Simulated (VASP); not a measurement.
W8C8F, 17 atoms in the cell. The cell holds a slab with vacuum, 17 atoms: a = 5.788 Å, b = 5.788 Å, c = 17.245 Å, α = 90.00°, β = 90.00°, γ = 120.00°. 

```yaml
Program: VASP 6.6.1
Task: single point
Functional: PBEsol
Potentials_or_basis: VASP PAW PBE potentials, release 64 (W_sv, C, F)
Cutoff: 520 eV
k_mesh: 4 × 4 × 1
Occupations: gaussian, width 0.15 eV
Spin: no spin polarisation
Dipole_correction: no
Further_INCAR_settings: LREAL = Auto; ALGO = Normal; EDIFF = 1e-06; NBANDS = 90
```

Potentials or basis: VASP PAW PBE potentials, release 64 (W_sv, C, F).

The run is started by

```bash
$ cat potpaw_PBE.64/W_sv/POTCAR potpaw_PBE.64/C/POTCAR potpaw_PBE.64/F/POTCAR > POTCAR
$ mpirun -np 1 vasp_std > vasp.out
```

Hardware: 1 thread of Intel(R) Xeon(R) Platinum 8375C CPU @ 2.90GHz (Ice Lake) (shared host).

Q: How long does it take, and how much memory?

A: Wall time 50 min on 1 thread of Intel(R) Xeon(R) Platinum 8375C CPU @ 2.90GHz (Ice Lake), with other jobs on the host, peak memory 0.76 GiB. Counts: scf iterations 31, k points 10.
